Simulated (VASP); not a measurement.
# Zn (Im-3m) in VASP: notebook

The runs below take Zn through vibrations by perturbation theory, elastic constants, density of states, with PBEsol, PBE.

Program: VASP 6.6.1. These are calculated values, not measurements. Logs are shortened: lines on timing, memory, paths and dates and some standing lists are left out, and cuts for length are marked.

### 1 The cell of the first run

The structure is cubic, space group Im-3m (No. 229). Conventional cell: a = 3.138 Å, b = 3.138 Å, c = 3.138 Å, α = 90.00°, β = 90.00°, γ = 90.00°. Zn (site symmetry m-3m) has 14 Zn at 2.72 to 3.14 Å within 3.6 Å.

### 2 Vibrations by perturbation theory, PBEsol

INCAR

```
SYSTEM = Zn
ALGO     = Fast           ! electronic algorithm
EDIFF    = 1E-8           ! SCF threshold, eV
ENCUT    = 520            ! plane-wave cutoff, eV
GGA      = PS             ! functional
IBRION   = 8              ! ionic algorithm
ISIF     = 2              ! what is computed and relaxed
ISMEAR   = -1             ! smearing method
LASPH    = .True.         ! aspherical terms in the spheres
LCHARG   = .False.        ! write CHGCAR
LREAL    = .False.        ! projectors in reciprocal space
LWAVE    = .False.        ! write WAVECAR
NELM     = 100            ! most SCF steps
NSW      = 1              ! ionic steps
PREC     = Accurate       ! precision mode
SIGMA    = 0.05           ! smearing width, eV
```

KPOINTS

```
k-points
0
Gamma
  9 9 9
  0 0 0
```

POSCAR

```
Zn
1.0
   -1.5690370000      1.5690370000      1.5690370000
    1.5690370000     -1.5690370000      1.5690370000
    1.5690370000      1.5690370000     -1.5690370000
Zn
1
Direct
    0.0000000000      0.0000000000      0.0000000000
```

Potentials or basis: VASP PAW PBE potentials, release 64 (Zn).

Command:

```sh
> cat potpaw_PBE.64/Zn/POTCAR > POTCAR
> mpirun -np 1 vasp_std > vasp.out
```

OUTCAR:

```text
SYSTEM = Zn
   EDIFF = 1E-8
   ENCUT = 520
   GGA = PS
   IBRION = 8
   ISIF = 2
   ISMEAR = -1
   LASPH = .True.
   LREAL = .False.
   NELM = 100
   NSW = 1
   PREC = Accurate

 ion  position               nearest neighbor table
   1  0.000  0.000  0.000-

  LATTYP: Found a body centered cubic cell.
 ALAT       =     3.1380740000

  Lattice vectors:

 A1 = (  -1.5690370000,   1.5690370000,   1.5690370000)
 A2 = (   1.5690370000,  -1.5690370000,   1.5690370000)
 A3 = (   1.5690370000,   1.5690370000,  -1.5690370000)

Analysis of symmetry for initial positions (statically):
=====================================================================
 Subroutine PRICEL returns:
 Original cell was already a primitive cell.

 Routine SETGRP: Setting up the symmetry group for a
 body centered cubic supercell.

 Subroutine GETGRP returns: Found 48 space group operations
 (whereof 48 operations were pure point group operations)
 out of a pool of 48 trial point group operations.

The static configuration has the point symmetry O_h .

Analysis of symmetry for dynamics (positions and initial velocities):
=====================================================================
 Subroutine PRICEL returns:
 Original cell was already a primitive cell.

 Routine SETGRP: Setting up the symmetry group for a
 body centered cubic supercell.

 Subroutine GETGRP returns: Found 48 space group operations
 (whereof 48 operations were pure point group operations)
 out of a pool of 48 trial point group operations.

The dynamic configuration has the point symmetry O_h .

 Subroutine INISYM returns: Found 48 space group operations
 (whereof 48 operations are pure point group operations),
 and found     1 'primitive' translations

----------------------------------------------------------------------------------------

                                     Primitive cell

  volume of cell :      15.4511

  direct lattice vectors                    reciprocal lattice vectors
    -1.569037000  1.569037000  1.569037000     0.000000000  0.318666800  0.318666800
     1.569037000 -1.569037000  1.569037000     0.318666800  0.000000000  0.318666800
     1.569037000  1.569037000 -1.569037000     0.318666800  0.318666800  0.000000000

  length of vectors
     2.717651803  2.717651803  2.717651803     0.450662911  0.450662911  0.450662911

  position of ions in fractional coordinates (direct lattice)
     0.000000000  0.000000000  0.000000000

  ion indices of the primitive-cell ions
   primitive index   ion index
                 1           1

----------------------------------------------------------------------------------------

 KPOINTS: k-points

Automatic generation of k-mesh.
 Grid dimensions read from file:
 generate k-points for:    9    9    9

 Generating k-lattice:

  Cartesian coordinates                     Fractional coordinates (reciprocal lattice)
     0.000000000  0.035407422  0.035407422     0.111111111  0.000000000  0.000000000
     0.035407422  0.000000000  0.035407422     0.000000000  0.111111111  0.000000000
     0.035407422  0.035407422  0.000000000     0.000000000  0.000000000  0.111111111

  Length of vectors
     0.050073657  0.050073657  0.050073657

  Shift w.r.t. Gamma in fractional coordinates (k-lattice)
     0.000000000  0.000000000  0.000000000

 Subroutine IBZKPT returns following result:
 ===========================================

 Found     35 irreducible k-points:

 Following reciprocal coordinates:
            Coordinates               Weight
  0.000000  0.000000  0.000000      1.000000
  0.111111  0.000000  0.000000     12.000000
  0.222222  0.000000  0.000000     12.000000
  0.333333  0.000000  0.000000     12.000000
  0.444444  0.000000  0.000000     12.000000
  0.111111  0.111111  0.000000     24.000000
[... 16 lines left out ...]
 -0.333333  0.444444  0.111111     48.000000
 -0.444444 -0.444444  0.111111     24.000000
 [... further k-points ...]
   k-points           NKPTS =     35   k-points in BZ     NKDIM =     35   number of bands    NBANDS=     10
   number of dos      NEDOS =    301   number of ions     NIONS =      1
   total plane-waves  NPLWV =   8000
   dimension x,y,z NGX =    20 NGY =   20 NGZ =   20
   dimension x,y,z NGXF=    40 NGYF=   40 NGZF=   40
   ions per type =               1
   NGX,Y,Z   is equivalent  to a cutoff of  12.23, 12.23, 12.23 a.u.
   NGXF,Y,Z  is equivalent  to a cutoff of  24.47, 24.47, 24.47 a.u.
 SYSTEM =  Zn
   PREC   = accura    normal or accurate (medium, high low for compatibility)
   ISTART =      0    job   : 0-new  1-cont  2-samecut
   ICHARG =      2    charge: 1-file 2-atom 10-const
   ISPIN  =      1    spin polarized calculation?
   LNONCOLLINEAR =      F non collinear calculations
   LSORBIT =      F    spin-orbit coupling
   LASPH  =      T    aspherical Exc in radial PAW
   ENCUT  =  520.0 eV  38.22 Ry    6.18 a.u.   5.05  5.05  5.05*2*pi/ulx,y,z
   NELM   =    100;   NELMIN=  2; NELMDL= -5     # of ELM steps
   EDIFF  = 0.1E-07   stopping-criterion for ELM
   LREAL  =      F    real-space projection
   EDIFFG = 0.1E-06   stopping-criterion for IOM
   NSW    =      1    number of steps for IOM
   IBRION =      8    ionic relax: 0-MD 1-quasi-New 2-CG
   NFREE  =      0    steps in history (QN), initial steepest desc. (CG)
   ISIF   =      2    stress and relaxation
   ISYM   =      2    0-nonsym 1-usesym 2-fastsym
   POTIM  = 0.5000    time-step for ionic-motion
   TEBEG  =    0.0;   TEEND  =   0.0 temperature during run
   PSTRESS=    0.0 pullay stress
   NELECT =      12.0000    total number of electrons
   NUPDOWN=      -1.0000    fix difference up-down
   EMIN   =  10.00;   EMAX   =-10.00  energy-range for DOS
   EFERMI =   0.00;   METHOD = LEGACY
   ISMEAR =    -1;   SIGMA  =   0.05  broadening in eV -4-tet -1-fermi 0-gaus
   EFERMI_NEDOS =   21; number of points for ismear=-14 and -15
   IALGO  =     68    algorithm
   IMIX   =      4    mixing-type and parameters
     AMIX     =   0.40;   BMIX     =  1.00
     AMIX_MAG =   1.60;   BMIX_MAG =  1.00
  volume/ion in A,a.u.               =      15.45       104.27
  Fermi-wavevector in a.u.,A,eV,Ry     =   1.504811  2.843681 30.809811  2.264457
  Thomas-Fermi vector in A             =   2.615742
   LORBIT       =      0    0 simple, 1 ext, 2 COOP (PROOUT), +10 PAW based schemes
   GGA     = PS    functional components
   LHFCALC =     F    Hartree Fock is set to
   AEXX    =    0.0000 exact exchange contribution
   IVDW    =     0    specifies the selected vdW correction
   LEPSILON=     F    determine dielectric tensor
   LRPA    =     F    only Hartree local field effects (RPA)
 non-spin polarized calculation
 RMM-DIIS sequential band-by-band and
  energy-cutoff  :      520.00
  volume of cell :       15.45
 maximum number of plane-waves:       430
   NGX = 11   NGY = 11   NGZ = 11

--------------------------------------- Ionic step        1  -------------------------------------------

 number of electron      12.0000023 magnetization

 Free energy of the ion-electron system (eV)
  ---------------------------------------------------
  ext. energy  EPLUGINS =         0.00000000
  ---------------------------------------------------
  free energy    TOTEN  =        -1.46433484 eV

  energy without entropy =       -1.46276924  energy(sigma->0) =       -1.46355204

 E-fermi :   2.9454     XC(G=0): -11.6312

 val. band max:        2.8029966783   @ k =   0.3333   0.2222   0.1111
 cond. band min:       3.1416531296   @ k =   0.4444   0.0000   0.0000
 fundamental gap:      0.3386564514
 Fermi energy:         2.9453717109

 k-point     1 :       0.0000    0.0000    0.0000
  band No.  band energies     occupation
      1      -7.4360      2.00000
      2      -4.8107      2.00000
      3      -4.8107      2.00000
      4      -4.8107      2.00000
      5      -4.3090      2.00000
      6      -4.3090      2.00000
      7      21.8433      0.00000
      8      21.8436      0.00000
      9      21.8444      0.00000
     10      23.6370      0.00000

 k-point     2 :       0.1111    0.0000    0.0000
  band No.  band energies     occupation
      1      -7.0503      2.00000
      2      -4.8462      2.00000
      3      -4.8010      2.00000
      4      -4.7209      2.00000
      5      -4.3399      2.00000
      6      -4.3068      2.00000
      7      17.7040      0.00000
      8      19.7521      0.00000
      9      20.3630      0.00000
     10      21.7513      0.00000
[... 274 lines left out ...]
 k-point    24 :      -0.4444   -0.4444    0.1111
  band No.  band energies     occupation
      1      -5.1916      2.00000
      2      -4.9142      2.00000
      3      -4.6688      2.00000
      4      -4.3938      2.00000
      5      -4.0554      2.00000
      6       1.7323      2.00000
      7       2.6134      1.99739
      8       8.9770      0.00000
      9      15.6610      0.00000
     10      19.8093      0.00000

 [... further k-points ...]
[... 5 lines left out ...]
  --------------------------------------------------------------------------------------
  -------------------------------------------------------------------------------------
  Total       -0.4929848     -0.4929848     -0.4929848      0.0000000      0.0000000      0.0000000
  in kB      -51.1192620    -51.1192620    -51.1192620      0.0000000      0.0000000      0.0000000
  external PRESSURE =     -51.1192620 kB  Pullay stress =       0.0000000 kB

 VOLUME and BASIS-vectors are now :
 -----------------------------------------------------------------------------
  energy-cutoff  :      520.00
  volume of cell :       15.45
      direct lattice vectors                 reciprocal lattice vectors
    -1.569037000  1.569037000  1.569037000     0.000000000  0.318666800  0.318666800
     1.569037000 -1.569037000  1.569037000     0.318666800  0.000000000  0.318666800
     1.569037000  1.569037000 -1.569037000     0.318666800  0.318666800  0.000000000

 POSITION                                       TOTAL-FORCE (eV/Angst)
 -----------------------------------------------------------------------------------
      0.00000      0.00000      0.00000        -0.000000     -0.000000      0.000000
 -----------------------------------------------------------------------------------
    total drift:                                0.000000     -0.000000      0.000000

  FREE ENERGIE OF THE ION-ELECTRON SYSTEM (eV)
  ---------------------------------------------------
  free  energy   TOTEN  =        -1.4643348372 eV

  energy  without entropy=       -1.4627692392  energy(sigma->0) =       -1.46355204

[... ionic steps 2 to 3 ...]

--------------------------------------- Ionic step        4  -------------------------------------------

 Free energy of the ion-electron system (eV)
  ---------------------------------------------------
  ---------------------------------------------------
  free energy    TOTEN  =        -0.20091906 eV

  energy without entropy =       -0.20091906

------------------------ aborting loop because EDIFF is reached ----------------------------------------

 INTERNAL STRAIN TENSOR  FOR ION    1  DIRECTION 1   (eV/Angst):
 -----------------------------------------------------------------------------
     0.00229 -0.00000  0.00000
    -0.00000 -0.00436  0.00000
     0.00000  0.00000 -0.00436

 INTERNAL STRAIN TENSOR FOR ION    1 for displacements in x,y,z  (eV/Angst):
          X           Y           Z          XY          YZ          ZX
  --------------------------------------------------------------------------------
  x     0.00000     0.00000     0.00000     0.00000     0.00000     0.00000
  y     0.00000     0.00000     0.00000     0.00000     0.00000     0.00000
  z     0.00000     0.00000     0.00000     0.00000     0.00000     0.00000

 SECOND DERIVATIVES (NOT SYMMETRIZED)
 ------------------------------------
               1X          1Y          1Z
  1X    -0.155295    0.000000    0.000000
  1Y     0.000000   -0.155295    0.000000
  1Z     0.000000    0.000000   -0.155295

 Eigenvectors and eigenvalues of the dynamical matrix
 ----------------------------------------------------

   1 f  =    0.761857 THz     4.786889 2PiTHz   25.412813 cm-1     3.150786 meV
             X         Y         Z           dx          dy          dz
      0.000000  0.000000  0.000000     1.000000    0.000000    0.000000

   2 f  =    0.761857 THz     4.786889 2PiTHz   25.412813 cm-1     3.150786 meV
             X         Y         Z           dx          dy          dz
      0.000000  0.000000  0.000000     0.000000    1.000000    0.000000

   3 f  =    0.761857 THz     4.786889 2PiTHz   25.412813 cm-1     3.150786 meV
             X         Y         Z           dx          dy          dz
      0.000000  0.000000  0.000000     0.000000    0.000000    1.000000

--------------------------------------------------------------------------------------------------------

 ELASTIC MODULI CONTR FROM IONIC RELAXATION (kBar)
 Direction    XX          YY          ZZ          XY          YZ          ZX
 --------------------------------------------------------------------------------
 XX           0.0000      0.0000      0.0000      0.0000      0.0000      0.0000
 YY           0.0000      0.0000      0.0000      0.0000      0.0000      0.0000
 ZZ           0.0000      0.0000      0.0000      0.0000      0.0000      0.0000
 XY           0.0000      0.0000      0.0000      0.0000      0.0000      0.0000
 YZ           0.0000      0.0000      0.0000      0.0000      0.0000      0.0000
 ZX           0.0000      0.0000      0.0000      0.0000      0.0000      0.0000
 --------------------------------------------------------------------------------
```

It took 15 s on 1 thread of AMD EPYC 9R45 (Zen 5), shared host; peak memory 0.11 GiB.

Caveat: the cell wasn't relaxed at this level first, which shifts response properties; the PAW data sets were made with another functional, which shifts forces and pressure a little.

### 3 Elastic constants, PBE

INCAR

```
PREC = Accurate ; ENCUT = 600
EDIFF = 1E-8 ; ISMEAR = -1
SIGMA = 0.05 ; LREAL = False
LASPH = True ; NELM = 80
ALGO = Normal ; ISIF = 3
LWAVE = False ; LCHARG = False
GGA = PE ; NBANDS = 12
IBRION = 6 ; NFREE = 2
POTIM = 0.015 ; NSW = 1
```

KPOINTS

```
regular mesh
0
Gamma
  9 9 9
```

POSCAR is that of step 2.

Potentials or basis: VASP PAW PBE potentials, release 64 (Zn).

Command:

```sh
> cat potpaw_PBE.64/Zn/POTCAR > POTCAR
> mpirun -np 1 vasp_std > vasp.out
```

It took 2.3 min on 1 thread of AMD EPYC 9R45 (Zen 5), shared host; peak memory 0.17 GiB.

It converged, with:

```
Elastic constants C11, C12, C44 : 86, 57, 11 GPa
Voigt bulk modulus              : 67 GPa
```

Elastic tensor in Voigt notation (GPa, in the Cartesian axes of the cell as first typed):
```
86 57 57  0  0  0
57 86 57  0  0  0
57 57 86  0  0  0
 0  0  0 11  0  0
 0  0  0  0 11  0
 0  0  0  0  0 11
```

Clamped-ion elastic tensor (GPa):
```
86 57 57  0  0  0
57 86 57  0  0  0
57 57 86  0  0  0
 0  0  0 11  0  0
 0  0  0  0 11  0
 0  0  0  0  0 11
```

On the elastic constants: the cell is under a tension of 0.36 GPa (a pressure of −0.36 GPa), the mean of the first three numbers on OUTCAR's first "in kB" line. That line isn't among those quoted here. VASP's IBRION = 6 tables leave the pressure out of the nine constants of the upper-left block (C11, C12, …, C33). This is a convention, and it matters only for a stressed cell: the moduli and the test of stability need the slopes of stress against strain, which include it. So 0.36 GPa was taken from those nine, and the others, such as C44, are unchanged.

### 4 Elastic constants, PBEsol

INCAR

```
SYSTEM = Zn
PREC = Accurate
ENCUT = 600
EDIFF = 1E-8
ISMEAR = -1
SIGMA = 0.05
LREAL = .FALSE.
LASPH = .TRUE.
NELM = 100
ALGO = Fast
ISIF = 3
LWAVE = .FALSE.
LCHARG = .TRUE.
GGA = PS
NBANDS = 12
IBRION = 6
NFREE = 2
POTIM = 0.015
NSW = 1
```

KPOINTS

```
regular mesh
0
G
  9 9 9
  0 0 0
```

POSCAR is that of step 3.

Command:

```sh
> cat potpaw_PBE.64/Zn/POTCAR > POTCAR
> mpirun -np 1 vasp_std > vasp.out
```

Wall time 2.8 min (1 thread of AMD EPYC 9R45 (Zen 5), shared host); peak memory 0.18 GiB.

The run converged. Its results:

```yaml
Elastic_constants_C11_C12_C44: 78, 48, 7 GPa
Voigt_bulk_modulus: 58 GPa
```

Elastic tensor in Voigt notation (GPa, in the Cartesian axes of the cell as first typed):
```
78 48 48  0  0  0
48 78 48  0  0  0
48 48 78  0  0  0
 0  0  0  7  0  0
 0  0  0  0  7  0
 0  0  0  0  0  7
```

Clamped-ion elastic tensor (GPa):
```
78 48 48  0  0  0
48 78 48  0  0  0
48 48 78  0  0  0
 0  0  0  7  0  0
 0  0  0  0  7  0
 0  0  0  0  0  7
```

On the elastic constants: here the cell is under a tension of 5.1 GPa (a pressure of −5.1 GPa), so 5.1 GPa was taken from the nine constants of the upper-left block (C11, C12, …, C33). That makes C11 78 GPa in place of 83, and the Voigt bulk modulus 58 GPa in place of 63.

Caveat: the cell is under stress, which shifts elastic constants; the PAW data sets were made with another functional, which shifts forces and pressure a little.

[end of part 1 of 2]
